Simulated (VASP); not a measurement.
# Ti (Cmcm) in VASP: further runs

The runs below take Ti through single point, with r2SCAN.

Everything below comes from runs of VASP 6.6.1. Logs are shortened: lines on timing, memory, paths and dates and some standing lists are left out, and cuts for length are marked.

### 1 The cell of the first run

Symmetry: Cmcm, No. 63, orthorhombic system. The conventional cell has a = 3.258 Å, b = 5.084 Å, c = 4.476 Å, α = 90.00°, β = 90.00°, γ = 90.00°. Ti (site symmetry m2m) has 12 Ti at 2.81 to 3.26 Å within 3.7 Å.

### 2 Single point, r2SCAN (normal strain along x +0.1100, normal strain along z -0.0350)

POSCAR

```
Ti
1.0
    3.2579476360      0.0000000000      0.0000000000
   -1.6289738180      2.5418607360      0.0000000000
    0.0000000000      0.0000000000      4.4760739230
Ti
2
Direct
    0.3333333333      0.6666666667      0.2500000000
    0.6666666667      0.3333333333      0.7500000000
```

INCAR.step1

```
SYSTEM = Ti
PREC     = Accurate       ! precision mode
ENCUT    = 520            ! plane-wave cutoff, eV
ISMEAR   = 1              ! smearing method
SIGMA    = 0.05           ! smearing width, eV
LREAL    = .False.        ! projectors in reciprocal space
LASPH    = .True.         ! aspherical terms in the spheres
NELM     = 80             ! most SCF steps
NBANDS   = 19             ! bands
GGA      = PE             ! functional
ALGO     = Normal         ! electronic algorithm
EDIFF    = 1E-4           ! SCF threshold, eV
LWAVE    = .True.         ! write WAVECAR
LCHARG   = .False.        ! write CHGCAR
```

INCAR.step2

```
SYSTEM = Ti
PREC     = Accurate       ! precision mode
ENCUT    = 520            ! plane-wave cutoff, eV
EDIFF    = 1E-6           ! SCF threshold, eV
ISMEAR   = 1              ! smearing method
SIGMA    = 0.05           ! smearing width, eV
LREAL    = .False.        ! projectors in reciprocal space
LASPH    = .True.         ! aspherical terms in the spheres
NELM     = 80             ! most SCF steps
ALGO     = Normal         ! electronic algorithm
ISIF     = 2              ! what is computed and relaxed
LWAVE    = .False.        ! write WAVECAR
LCHARG   = .False.        ! write CHGCAR
METAGGA  = R2SCAN         ! meta-GGA
LMIXTAU  = .True.       
NBANDS   = 19             ! bands
ISTART   = 1
```

KPOINTS

```
regular mesh
0
Gamma
  18 18 10
  0 0 0
```

Potentials or basis: VASP PAW PBE potentials, release 64 (Ti_sv).

The run is started by

```bash
$ cat potpaw_PBE.64/Ti_sv/POTCAR > POTCAR
$ cp INCAR.step1 INCAR
$ mpirun -np 1 vasp_std > vasp.out
$ cp INCAR.step2 INCAR
$ mpirun -np 1 vasp_std > vasp.out
```

OUTCAR:

```text
SYSTEM = Ti
   PREC = Accurate
   ENCUT = 520
   EDIFF = 1E-6
   ISMEAR = 1
   LREAL = .False.
   LASPH = .True.
   NELM = 80
   ISIF = 2
   METAGGA = R2SCAN
   ISTART = 1

 ion  position               nearest neighbor table
   1  0.333  0.667  0.250-   2 2.81   2 2.81   2 2.89   2 2.89   2 2.89   2 2.89
   2  0.667  0.333  0.750-   1 2.81   1 2.81   1 2.89   1 2.89   1 2.89   1 2.89

  Warning from LATTYP: Monoclinic adjustment (A1->A3, A2->A1, A3->A2)!
  LATTYP: Found a base centered orthorhombic cell.
 ALAT       =     3.2579476360
 B/A-ratio  =     1.5604061329
 C/A-ratio  =     1.3738937586

  Lattice vectors:

 A1 = (   1.6289738180,  -2.5418607360,   0.0000000000)
 A2 = (   1.6289738180,   2.5418607360,   0.0000000000)
 A3 = (   0.0000000000,   0.0000000000,   4.4760739230)

Analysis of symmetry for initial positions (statically):
=====================================================================
 Subroutine PRICEL returns:
 Original cell was already a primitive cell.

 Routine SETGRP: Setting up the symmetry group for a
 base centered orthorhombic supercell.

 Subroutine GETGRP returns: Found  8 space group operations
 (whereof  4 operations were pure point group operations)
 out of a pool of  8 trial point group operations.

The static configuration has the point symmetry C_2h.
 The point group associated with its full space group is D_2h.

Analysis of symmetry for dynamics (positions and initial velocities):
=====================================================================
 Subroutine PRICEL returns:
 Original cell was already a primitive cell.

 Routine SETGRP: Setting up the symmetry group for a
 base centered orthorhombic supercell.

 Subroutine GETGRP returns: Found  8 space group operations
 (whereof  4 operations were pure point group operations)
 out of a pool of  8 trial point group operations.

The dynamic configuration has the point symmetry C_2h.
 The point group associated with its full space group is D_2h.

 Subroutine INISYM returns: Found  8 space group operations
 (whereof  4 operations are pure point group operations),
 and found     1 'primitive' translations

----------------------------------------------------------------------------------------

                                     Primitive cell

  volume of cell :      37.0675

  direct lattice vectors                    reciprocal lattice vectors
     3.257947636  0.000000000  0.000000000     0.306941704  0.196706292  0.000000000
    -1.628973818  2.541860736  0.000000000     0.000000000  0.393412584  0.000000000
     0.000000000  0.000000000  4.476073923     0.000000000  0.000000000  0.223410073

  length of vectors
     3.257947636  3.019041520  4.476073923     0.364563541  0.393412584  0.223410073

  position of ions in fractional coordinates (direct lattice)
     0.333333333  0.666666667  0.250000000
     0.666666667  0.333333333  0.750000000

  ion indices of the primitive-cell ions
   primitive index   ion index
                 1           1
                 2           2

----------------------------------------------------------------------------------------

 KPOINTS: regular mesh

Automatic generation of k-mesh.
 Grid dimensions read from file:
 generate k-points for:   18   18   10

 Generating k-lattice:

  Cartesian coordinates                     Fractional coordinates (reciprocal lattice)
     0.017052317  0.010928127  0.000000000     0.055555556  0.000000000  0.000000000
     0.000000000  0.021856255  0.000000000     0.000000000  0.055555556  0.000000000
     0.000000000  0.000000000  0.022341007     0.000000000  0.000000000  0.100000000

  Length of vectors
     0.020253530  0.021856255  0.022341007

  Shift w.r.t. Gamma in fractional coordinates (k-lattice)
     0.000000000  0.000000000  0.000000000

 Subroutine IBZKPT returns following result:
 ===========================================

 Found    546 irreducible k-points:

 Following reciprocal coordinates:
            Coordinates               Weight
  0.000000  0.000000  0.000000      1.000000
  0.055556  0.000000  0.000000      4.000000
  0.111111  0.000000  0.000000      4.000000
  0.166667  0.000000  0.000000      4.000000
  0.222222  0.000000  0.000000      4.000000
  0.277778  0.000000  0.000000      4.000000
[... 16 lines left out ...]
 -0.333333  0.055556  0.000000      4.000000
 -0.277778  0.055556  0.000000      4.000000
 [... further k-points ...]
   k-points           NKPTS =    546   k-points in BZ     NKDIM =    546   number of bands    NBANDS=     19
   number of dos      NEDOS =    301   number of ions     NIONS =      2
   total plane-waves  NPLWV =  20736
   dimension x,y,z NGX =    24 NGY =   24 NGZ =   36
   dimension x,y,z NGXF=    48 NGYF=   48 NGZF=   72
   ions per type =               2
   NGX,Y,Z   is equivalent  to a cutoff of  12.25, 13.22, 13.37 a.u.
   NGXF,Y,Z  is equivalent  to a cutoff of  24.49, 26.43, 26.74 a.u.
 SYSTEM =  Ti
   PREC   = accura    normal or accurate (medium, high low for compatibility)
   ISTART =      1    job   : 0-new  1-cont  2-samecut
   ICHARG =      0    charge: 1-file 2-atom 10-const
   ISPIN  =      1    spin polarized calculation?
   LNONCOLLINEAR =      F non collinear calculations
   LSORBIT =      F    spin-orbit coupling
   LASPH  =      T    aspherical Exc in radial PAW
   ENCUT  =  520.0 eV  38.22 Ry    6.18 a.u.   6.06  5.61  8.32*2*pi/ulx,y,z
   NELM   =     80;   NELMIN=  2; NELMDL=  0     # of ELM steps
   EDIFF  = 0.1E-05   stopping-criterion for ELM
   LREAL  =      F    real-space projection
   EDIFFG = 0.1E-04   stopping-criterion for IOM
   NSW    =      0    number of steps for IOM
   IBRION =     -1    ionic relax: 0-MD 1-quasi-New 2-CG
   NFREE  =      0    steps in history (QN), initial steepest desc. (CG)
   ISIF   =      2    stress and relaxation
   ISYM   =      2    0-nonsym 1-usesym 2-fastsym
   POTIM  = 0.5000    time-step for ionic-motion
   TEBEG  =    0.0;   TEEND  =   0.0 temperature during run
   PSTRESS=    0.0 pullay stress
   NELECT =      24.0000    total number of electrons
   NUPDOWN=      -1.0000    fix difference up-down
   EMIN   =  10.00;   EMAX   =-10.00  energy-range for DOS
   EFERMI =   0.00;   METHOD = LEGACY
   ISMEAR =     1;   SIGMA  =   0.05  broadening in eV -4-tet -1-fermi 0-gaus
   EFERMI_NEDOS =   21; number of points for ismear=-14 and -15
   IALGO  =     38    algorithm
   IMIX   =      4    mixing-type and parameters
     AMIX     =   0.40;   BMIX     =  1.00
     AMIX_MAG =   1.60;   BMIX_MAG =  1.00
  volume/ion in A,a.u.               =      18.53       125.07
  Fermi-wavevector in a.u.,A,eV,Ry     =   1.416275  2.676371 27.291035  2.005834
  Thomas-Fermi vector in A             =   2.537626
   LORBIT       =      0    0 simple, 1 ext, 2 COOP (PROOUT), +10 PAW based schemes
   METAGGA = R2SCAN    functional components
   LHFCALC =     F    Hartree Fock is set to
   AEXX    =    0.0000 exact exchange contribution
   IVDW    =     0    specifies the selected vdW correction
   LEPSILON=     F    determine dielectric tensor
   LRPA    =     F    only Hartree local field effects (RPA)
 non-spin polarized calculation
 Methfessel and Paxton  Order N= 1 SIGMA  =   0.05
  energy-cutoff  :      520.00
  volume of cell :       37.07
 maximum number of plane-waves:      1014
   NGX = 13   NGY = 11   NGZ = 17

 number of electron      23.9999997 magnetization

 Free energy of the ion-electron system (eV)
  ---------------------------------------------------
  ext. energy  EPLUGINS =         0.00000000
  ---------------------------------------------------
  free energy    TOTEN  =       -25.73267898 eV

  energy without entropy =      -25.73270281  energy(sigma->0) =      -25.73268692

 E-fermi :   7.6555     XC(G=0): -12.0567

 val. band max:        7.6548793961   @ k =   0.1111   0.3333   0.1000
 cond. band min:       7.6570001216   @ k =   0.2222   0.3333   0.5000
 fundamental gap:      0.0021207255
 Fermi energy:         7.6555165173

 k-point     1 :       0.0000    0.0000    0.0000
  band No.  band energies     occupation
      1     -51.6428      2.00000
      2     -51.4921      2.00000
      3     -27.1975      2.00000
      4     -26.6420      2.00000
      5     -26.6138      2.00000
      6     -26.5175      2.00000
[... 11 lines left out ...]
     18       9.5746      0.00000
     19      10.6969      0.00000

 k-point     2 :       0.0556    0.0000    0.0000
  band No.  band energies     occupation
      1     -51.6408      2.00000
      2     -51.4920      2.00000
      3     -27.1920      2.00000
      4     -26.6477      2.00000
      5     -26.6195      2.00000
      6     -26.5232      2.00000
[... 11 lines left out ...]
     18       9.5874      0.00000
     19      10.8600      0.00000

 k-point     3 :       0.1111    0.0000    0.0000
  band No.  band energies     occupation
      1     -51.6348      2.00000
      2     -51.4916      2.00000
      3     -27.1758      2.00000
      4     -26.6682      2.00000
      5     -26.6314      2.00000
      6     -26.5445      2.00000
[... 11 lines left out ...]
     18       9.6415      0.00000
     19      10.9694      0.00000

 k-point     4 :       0.1667    0.0000    0.0000
  band No.  band energies     occupation
      1     -51.6254      2.00000
      2     -51.4912      2.00000
      3     -27.1499      2.00000
      4     -26.7048      2.00000
      5     -26.6446      2.00000
      6     -26.5819      2.00000
[... 11 lines left out ...]
     18       9.7631      0.00000
     19      11.0674      0.00000

 k-point     5 :       0.2222    0.0000    0.0000
  band No.  band energies     occupation
      1     -51.6133      2.00000
      2     -51.4911      2.00000
      3     -27.1160      2.00000
      4     -26.7515      2.00000
      5     -26.6629      2.00000
      6     -26.6249      2.00000
[... 11 lines left out ...]
     18       9.9460      0.00000
     19      11.1646      0.00000
[... 334 lines left out ...]
      2     -51.4976      2.00000
      3     -26.9778      2.00000
      4     -26.8970      2.00000
      5     -26.7825      2.00000
      6     -26.6914      2.00000
[... 11 lines left out ...]
     18      11.0520      0.00000
     19      11.3861      0.00000

 k-point    22 :      -0.3889    0.0556    0.0000
  band No.  band energies     occupation
      1     -51.5801      2.00000
      2     -51.4951      2.00000
      3     -27.0146      2.00000
      4     -26.8617      2.00000
      5     -26.7444      2.00000
      6     -26.6881      2.00000
[... 11 lines left out ...]
     18      10.6514      0.00000
     19      11.3472      0.00000

 k-point    23 :      -0.3333    0.0556    0.0000
  band No.  band energies     occupation
      1     -51.5935      2.00000
      2     -51.4931      2.00000
      3     -27.0562      2.00000
      4     -26.8159      2.00000
      5     -26.6975      2.00000
      6     -26.6810      2.00000
[... 11 lines left out ...]
     18      10.3834      0.00000
     19      11.2905      0.00000

 k-point    24 :      -0.2778    0.0556    0.0000
  band No.  band energies     occupation
      1     -51.6073      2.00000
      2     -51.4920      2.00000
      3     -27.0970      2.00000
      4     -26.7653      2.00000
      5     -26.6723      2.00000
      6     -26.6458      2.00000
[... 11 lines left out ...]
     18      10.1479      0.00000
     19      11.2194      0.00000

 [... further k-points ...]
[... 5 lines left out ...]
  --------------------------------------------------------------------------------------
  -------------------------------------------------------------------------------------
  Total       -2.8754059     -1.0824766     -0.5775518      0.0000000     -0.0000000      0.0000000
  in kB     -124.2844056    -46.7881618    -24.9636683      0.0000000     -0.0000000      0.0000000
  external PRESSURE =     -65.3454119 kB  Pullay stress =       0.0000000 kB

 VOLUME and BASIS-vectors are now :
 -----------------------------------------------------------------------------
  energy-cutoff  :      520.00
  volume of cell :       37.07
      direct lattice vectors                 reciprocal lattice vectors
     3.257947636  0.000000000  0.000000000     0.306941704  0.196706292  0.000000000
    -1.628973818  2.541860736  0.000000000     0.000000000  0.393412584  0.000000000
     0.000000000  0.000000000  4.476073923     0.000000000  0.000000000  0.223410073

 POSITION                                       TOTAL-FORCE (eV/Angst)
 -----------------------------------------------------------------------------------
     -0.00000      1.69457      1.11902         0.000000     -0.459146      0.000000
      1.62897      0.84729      3.35706         0.000000      0.459146     -0.000000
 -----------------------------------------------------------------------------------
    total drift:                               -0.000000      0.000000     -0.000000

  FREE ENERGIE OF THE ION-ELECTRON SYSTEM (eV)
  ---------------------------------------------------
  free  energy   TOTEN  =       -25.7326789800 eV

  energy  without entropy=      -25.7327028132  energy(sigma->0) =      -25.73268692
```

Run time: 9.7 min. Hardware: 1 thread of Intel Xeon Platinum 8559C (Emerald Rapids), shared host; peak memory 0.41 GiB.

Results:

```
Free energy            : -25.7327 eV
Pressure               : -6.5 GPa
Largest force          : 0.459 eV/Å
Band gap on the k mesh : zero (bands 12 and 13 overlap by 1.37 eV)
```

Forces on the atoms (eV/Å):
```
Ti   0.000 -0.459  0.000
Ti   0.000  0.459  0.000
```

Stress tensor (GPa, compression positive):
```
-12.43   0.00   0.00
  0.00  -4.68   0.00
  0.00   0.00  -2.50
```

Levels at points of the mesh, in eV from the Fermi level:
| k point | band 10 | band 11 | band 12 | band 13 | band 14 | band 15 |
| --- | --- | --- | --- | --- | --- | --- |
| (0.00, 0.00, 0.00) | -2.58 | 0.19 | 0.95 | 1.27 | 1.37 | 1.42 |
| (0.50, 0.00, 0.00) | -2.06 | -1.56 | -1.30 | 0.39 | 1.06 | 1.44 |
| (0.00, 0.50, 0.00) | -2.13 | -1.59 | -0.70 | -0.19 | 1.20 | 2.00 |
| (0.00, 0.00, 0.50) | -4.31 | 0.07 | 0.07 | 0.47 | 0.47 | 1.06 |
| (0.50, 0.00, 0.50) | -2.46 | -0.62 | -0.62 | 0.96 | 0.96 | 1.77 |
| (0.00, 0.50, 0.50) | -2.32 | -0.51 | -0.51 | 1.24 | 1.24 | 1.55 |

Caveat: the cell differs from its parent crystal (normal strain along x +0.1100, normal strain along z -0.0350); the stress differs along the axes, from -12 to -2 GPa; the PAW data sets were made with another functional, which shifts forces and pressure a little.

(Continued in part 2 of 2.)
